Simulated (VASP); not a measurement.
# RbNbCl3 (Amm2) in VASP: single point with r2SCAN

Aim: the single point of RbNbCl3 with r2SCAN.

Program: VASP 6.6.1. These are calculated values, not measurements. Logs are shortened: lines on timing, memory, paths and dates and some standing lists are left out, and cuts for length are marked.

### 1 The cell of the first run

It takes space group Amm2 (No. 38, orthorhombic). Conventional cell: a = 4.699 Å, b = 6.854 Å, c = 6.903 Å, α = 90.00°, β = 90.00°, γ = 90.00°. Rb (site symmetry mm2) has 12 Cl at 3.21 to 3.70 Å and 8 Nb at 4.06 to 4.29 Å within 4.3 Å. Within 2.9 Å of Nb (site symmetry mm2) lie 6 Cl at 2.16 to 2.72 Å. Within 3.5 Å of Cl (site symmetry mm2) lie 2 Nb at 2.38 Å and 3 Rb at 3.21 to 3.44 Å and 8 Cl at 3.38 to 3.39 Å. Within 2.9 Å of Cl (site symmetry m) lie 2 Nb at 2.16 to 2.72 Å.

### 2 Single point, r2SCAN

File POSCAR:

```
RbNbCl3
1.0
   -4.6986336600      0.0000000000      0.0000000000
    0.0000000000     -3.4268716700      3.4513799400
    0.0000000000      3.4268716700      3.4513799400
Rb Nb Cl
1 1 3
Direct
    0.0000000000      0.0000000000      0.0000000000
    0.5000000000      0.5206000000      0.5206000000
    0.0000000000      0.4644000000      0.4644000000
    0.5000000000      0.9632000000      0.4906000000
    0.5000000000      0.4906000000      0.9632000000
```

File INCAR.step1:

```
SYSTEM = RbNbCl3
PREC = Accurate
ENCUT = 520
ISMEAR = -1
SIGMA = 0.1
LREAL = .FALSE.
LASPH = .TRUE.
NELM = 100
NBANDS = 30
GGA = PE
ALGO = Normal
EDIFF = 1E-4
LWAVE = .TRUE.
LCHARG = .FALSE.
```

File INCAR.step2:

```
SYSTEM = RbNbCl3
PREC = Accurate
ENCUT = 520
EDIFF = 1E-6
ISMEAR = -1
SIGMA = 0.1
LREAL = .FALSE.
LASPH = .TRUE.
NELM = 100
ALGO = Normal
ISIF = 2
LWAVE = .FALSE.
LCHARG = .FALSE.
METAGGA = R2SCAN
LMIXTAU = .TRUE.
NBANDS = 30
ISTART = 1
```

File KPOINTS:

```
regular mesh
0
G
  7 7 7
  0 0 0
```

Potentials or basis: VASP PAW PBE potentials, release 64 (Rb_sv, Nb_sv, Cl).

Started as:

```bash
$ cat potpaw_PBE.64/Rb_sv/POTCAR potpaw_PBE.64/Nb_sv/POTCAR potpaw_PBE.64/Cl/POTCAR > POTCAR
$ cp INCAR.step1 INCAR
$ mpirun -np 1 vasp_std > vasp.out
$ cp INCAR.step2 INCAR
$ mpirun -np 1 vasp_std > vasp.out
```

OUTCAR:

```text
SYSTEM = RbNbCl3
   PREC = Accurate
   ENCUT = 520
   EDIFF = 1E-6
   ISMEAR = -1
   LREAL = .FALSE.
   LASPH = .TRUE.
   NELM = 100
   ISIF = 2
   METAGGA = R2SCAN
   ISTART = 1

 ion  position               nearest neighbor table
   1  0.000  0.000  0.000-   3 3.21   4 3.35   5 3.35   4 3.35   5 3.35   4 3.42   5 3.42   4 3.42
                             5 3.42   3 3.44   3 3.44   3 3.70   2 4.06   2 4.06   2 4.16   2 4.16
   2  0.500  0.521  0.521-   4 2.16   5 2.16   3 2.38   3 2.38   4 2.72   5 2.72   1 4.06   1 4.06
                             1 4.16   1 4.16   1 4.16   1 4.16   1 4.29   1 4.29
   3  0.000  0.464  0.464-   2 2.38   2 2.38   1 3.21   1 3.44   1 3.44   1 3.70
   4  0.500  0.963  0.491-   2 2.16   2 2.72   1 3.35   1 3.35   1 3.42   1 3.42
   5  0.500  0.491  0.963-   2 2.16   2 2.72   1 3.35   1 3.35   1 3.42   1 3.42

  LATTYP: Found a base centered orthorhombic cell.
 ALAT       =     6.8537433400
 B/A-ratio  =     1.0071517910
 C/A-ratio  =     0.6855572826

  Lattice vectors:

 A1 = (   0.0000000000,  -3.4268716700,  -3.4513799400)
 A2 = (   0.0000000000,  -3.4268716700,   3.4513799400)
 A3 = (  -4.6986336600,   0.0000000000,   0.0000000000)

Analysis of symmetry for initial positions (statically):
=====================================================================
 Subroutine PRICEL returns:
 Original cell was already a primitive cell.

 Routine SETGRP: Setting up the symmetry group for a
 base centered orthorhombic supercell.

 Subroutine GETGRP returns: Found  4 space group operations
 (whereof  4 operations were pure point group operations)
 out of a pool of  8 trial point group operations.

The static configuration has the point symmetry C_2v.

Analysis of symmetry for dynamics (positions and initial velocities):
=====================================================================
 Subroutine PRICEL returns:
 Original cell was already a primitive cell.

 Routine SETGRP: Setting up the symmetry group for a
 base centered orthorhombic supercell.

 Subroutine GETGRP returns: Found  4 space group operations
 (whereof  4 operations were pure point group operations)
 out of a pool of  8 trial point group operations.

The dynamic configuration has the point symmetry C_2v.

 Subroutine INISYM returns: Found  4 space group operations
 (whereof  4 operations are pure point group operations),
 and found     1 'primitive' translations

----------------------------------------------------------------------------------------

                                     Primitive cell

  volume of cell :     111.1456

  direct lattice vectors                    reciprocal lattice vectors
    -4.698633660  0.000000000  0.000000000    -0.212827829  0.000000000  0.000000000
     0.000000000 -3.426871670  3.451379940     0.000000000 -0.145905668  0.144869591
     0.000000000  3.426871670  3.451379940     0.000000000  0.145905668  0.144869591

  length of vectors
     4.698633660  4.863689231  4.863689231     0.212827829  0.205610463  0.205610463

  position of ions in fractional coordinates (direct lattice)
     0.000000000  0.000000000  0.000000000
     0.500000000  0.520600000  0.520600000
     0.000000000  0.464400000  0.464400000
     0.500000000  0.963200000  0.490600000
     0.500000000  0.490600000  0.963200000

  ion indices of the primitive-cell ions
   primitive index   ion index
                 1           1
                 2           2
                 3           3
                 4           4
                 5           5

----------------------------------------------------------------------------------------

 KPOINTS: regular mesh

Automatic generation of k-mesh.
 Grid dimensions read from file:
 generate k-points for:    7    7    7

 Generating k-lattice:

  Cartesian coordinates                     Fractional coordinates (reciprocal lattice)
    -0.030403976  0.000000000  0.000000000     0.142857143  0.000000000  0.000000000
     0.000000000 -0.020843667  0.020695656     0.000000000  0.142857143  0.000000000
     0.000000000  0.020843667  0.020695656     0.000000000  0.000000000  0.142857143

  Length of vectors
     0.030403976  0.029372923  0.029372923

  Shift w.r.t. Gamma in fractional coordinates (k-lattice)
     0.000000000  0.000000000  0.000000000

 Subroutine IBZKPT returns following result:
 ===========================================

 Found     64 irreducible k-points:

 Following reciprocal coordinates:
            Coordinates               Weight
  0.000000  0.000000  0.000000      1.000000
  0.142857  0.000000  0.000000      2.000000
  0.285714  0.000000  0.000000      2.000000
  0.428571  0.000000  0.000000      2.000000
  0.000000  0.142857  0.000000      4.000000
  0.142857  0.142857  0.000000      8.000000
[... 16 lines left out ...]
  0.285714  0.285714  0.142857      8.000000
  0.428571  0.285714  0.142857      8.000000
 [... further k-points ...]
   k-points           NKPTS =     64   k-points in BZ     NKDIM =     64   number of bands    NBANDS=     30
   number of dos      NEDOS =    301   number of ions     NIONS =      5
   total plane-waves  NPLWV =  46656
   dimension x,y,z NGX =    36 NGY =   36 NGZ =   36
   dimension x,y,z NGXF=    72 NGYF=   72 NGZF=   72
   ions per type =               1   1   3
   NGX,Y,Z   is equivalent  to a cutoff of  12.74, 12.31, 12.31 a.u.
   NGXF,Y,Z  is equivalent  to a cutoff of  25.47, 24.61, 24.61 a.u.
 SYSTEM =  RbNbCl3
   PREC   = accura    normal or accurate (medium, high low for compatibility)
   ISTART =      1    job   : 0-new  1-cont  2-samecut
   ICHARG =      0    charge: 1-file 2-atom 10-const
   ISPIN  =      1    spin polarized calculation?
   LNONCOLLINEAR =      F non collinear calculations
   LSORBIT =      F    spin-orbit coupling
   LASPH  =      T    aspherical Exc in radial PAW
   ENCUT  =  520.0 eV  38.22 Ry    6.18 a.u.   8.74  9.04  9.04*2*pi/ulx,y,z
   NELM   =    100;   NELMIN=  2; NELMDL=  0     # of ELM steps
   EDIFF  = 0.1E-05   stopping-criterion for ELM
   LREAL  =      F    real-space projection
   EDIFFG = 0.1E-04   stopping-criterion for IOM
   NSW    =      0    number of steps for IOM
   IBRION =     -1    ionic relax: 0-MD 1-quasi-New 2-CG
   NFREE  =      0    steps in history (QN), initial steepest desc. (CG)
   ISIF   =      2    stress and relaxation
   ISYM   =      2    0-nonsym 1-usesym 2-fastsym
   POTIM  = 0.5000    time-step for ionic-motion
   TEBEG  =    0.0;   TEEND  =   0.0 temperature during run
   PSTRESS=    0.0 pullay stress
   NELECT =      43.0000    total number of electrons
   NUPDOWN=      -1.0000    fix difference up-down
   EMIN   =  10.00;   EMAX   =-10.00  energy-range for DOS
   EFERMI =   0.00;   METHOD = LEGACY
   ISMEAR =    -1;   SIGMA  =   0.10  broadening in eV -4-tet -1-fermi 0-gaus
   EFERMI_NEDOS =   21; number of points for ismear=-14 and -15
   IALGO  =     38    algorithm
   IMIX   =      4    mixing-type and parameters
     AMIX     =   0.40;   BMIX     =  1.00
     AMIX_MAG =   1.60;   BMIX_MAG =  1.00
  volume/ion in A,a.u.               =      22.23       150.01
  Fermi-wavevector in a.u.,A,eV,Ry     =   1.192890  2.254234 19.360894  1.422986
  Thomas-Fermi vector in A             =   2.328917
   LORBIT       =      0    0 simple, 1 ext, 2 COOP (PROOUT), +10 PAW based schemes
   METAGGA = R2SCAN    functional components
   LHFCALC =     F    Hartree Fock is set to
   AEXX    =    0.0000 exact exchange contribution
   IVDW    =     0    specifies the selected vdW correction
   LEPSILON=     F    determine dielectric tensor
   LRPA    =     F    only Hartree local field effects (RPA)
 non-spin polarized calculation
  energy-cutoff  :      520.00
  volume of cell :      111.15
 maximum number of plane-waves:      3011
 NGX is ok and might be reduce to    36
   NGX = 17   NGY = 19   NGZ = 19

 number of electron      42.9999999 magnetization

 Free energy of the ion-electron system (eV)
  ---------------------------------------------------
  ext. energy  EPLUGINS =         0.00000000
  ---------------------------------------------------
  free energy    TOTEN  =       -62.23289864 eV

  energy without entropy =      -62.11638579  energy(sigma->0) =      -62.17464222

 E-fermi :   6.6887     XC(G=0): -10.1023

 val. band max:        6.6849850814   @ k =   0.4286  -0.1429   0.1429
 cond. band min:       6.6901375963   @ k =   0.2857  -0.2857   0.2857
 fundamental gap:      0.0051525149
 Fermi energy:         6.6886837453

 k-point     1 :       0.0000    0.0000    0.0000
  band No.  band energies     occupation
      1     -50.9237      2.00000
      2     -26.7106      2.00000
      3     -26.5701      2.00000
      4     -26.4406      2.00000
      5     -23.0348      2.00000
      6     -13.0055      2.00000
[... 22 lines left out ...]
     29      10.9737      0.00000
     30      11.6834      0.00000

 k-point     2 :       0.1429    0.0000    0.0000
  band No.  band energies     occupation
      1     -50.9236      2.00000
      2     -26.7104      2.00000
      3     -26.5699      2.00000
      4     -26.4485      2.00000
      5     -23.0336      2.00000
      6     -12.9581      2.00000
[... 22 lines left out ...]
     29      11.4421      0.00000
     30      11.5923      0.00000

 k-point     3 :       0.2857    0.0000    0.0000
  band No.  band energies     occupation
      1     -50.9234      2.00000
      2     -26.7100      2.00000
      3     -26.5692      2.00000
      4     -26.4663      2.00000
      5     -23.0307      2.00000
      6     -12.8648      2.00000
[... 22 lines left out ...]
     29      11.4143      0.00000
     30      12.3867      0.00000

 k-point     4 :       0.4286    0.0000    0.0000
  band No.  band energies     occupation
      1     -50.9233      2.00000
      2     -26.7097      2.00000
      3     -26.5687      2.00000
      4     -26.4806      2.00000
      5     -23.0284      2.00000
      6     -12.8061      2.00000
[... 616 lines left out ...]
     29      11.6924      0.00000
     30      12.2203      0.00000

 k-point    23 :       0.2857    0.2857    0.1429
  band No.  band energies     occupation
      1     -50.9232      2.00000
      2     -26.7212      2.00000
      3     -26.5801      2.00000
      4     -26.4658      2.00000
      5     -23.0276      2.00000
      6     -12.6526      2.00000
[... 22 lines left out ...]
     29      12.0690      0.00000
     30      12.4467      0.00000

 k-point    24 :       0.4286    0.2857    0.1429
  band No.  band energies     occupation
      1     -50.9230      2.00000
      2     -26.7209      2.00000
      3     -26.5795      2.00000
      4     -26.4800      2.00000
      5     -23.0258      2.00000
      6     -12.5720      2.00000
[... 22 lines left out ...]
     29      12.1931      0.00000
     30      12.4107      0.00000

 [... further k-points ...]

------------------------ aborting loop because EDIFF is reached ----------------------------------------

  FORCE on cell =-STRESS in cart. coord.  units (eV):
  Direction    XX          YY          ZZ          XY          YZ          ZX
  --------------------------------------------------------------------------------------
  -------------------------------------------------------------------------------------
  Total        6.9326477     11.4076314      9.1868723      0.0000000      0.0000000      0.0000000
  in kB       99.9349772    164.4424240    132.4299055      0.0000000      0.0000000      0.0000000
  external PRESSURE =     132.2691022 kB  Pullay stress =       0.0000000 kB

 VOLUME and BASIS-vectors are now :
 -----------------------------------------------------------------------------
  energy-cutoff  :      520.00
  volume of cell :      111.15
      direct lattice vectors                 reciprocal lattice vectors
    -4.698633660  0.000000000  0.000000000    -0.212827829  0.000000000  0.000000000
     0.000000000 -3.426871670  3.451379940     0.000000000 -0.145905668  0.144869591
     0.000000000  3.426871670  3.451379940     0.000000000  0.145905668  0.144869591

 POSITION                                       TOTAL-FORCE (eV/Angst)
 -----------------------------------------------------------------------------------
      0.00000      0.00000      0.00000         0.000000     -0.000000     -0.185831
     -2.34932      0.00000      3.59358         0.000000     -0.000000     -6.852121
      0.00000      0.00000      3.20564         0.000000     -0.000000      0.294799
     -2.34932     -1.61954      5.01762         0.000000     -3.570578      3.371577
     -2.34932      1.61954      5.01762         0.000000      3.570578      3.371577
 -----------------------------------------------------------------------------------
    total drift:                               -0.000000     -0.000000      0.003194

  FREE ENERGIE OF THE ION-ELECTRON SYSTEM (eV)
  ---------------------------------------------------
  free  energy   TOTEN  =       -62.2328986394 eV

  energy  without entropy=      -62.1163857944  energy(sigma->0) =      -62.17464222
```

Wall time 5.4 min (1 thread of Intel Xeon Platinum 8488C (Sapphire Rapids), shared host); peak memory 0.36 GiB.

What came out:

| Item | Value |
| --- | --- |
| Free energy | -62.2329 eV |
| Pressure | 13.2 GPa |
| Largest force | 6.852 eV/Å |
| Band gap on the k mesh | zero (an odd number of electrons rules out a gap without spin polarisation) |

Forces in eV/Å, atoms in the order of the input:
```
Rb   0.000  0.000 -0.186
Nb   0.000  0.000 -6.852
Cl   0.000  0.000  0.295
Cl   0.000 -3.571  3.372
Cl   0.000  3.571  3.372
```

Caveat: the stress differs along the axes, from 10 to 16 GPa; the PAW data sets were made with another functional, which shifts forces and pressure a little; an odd number of electrons without spin polarisation forces a metal; a magnetic or distorted state may lie lower.
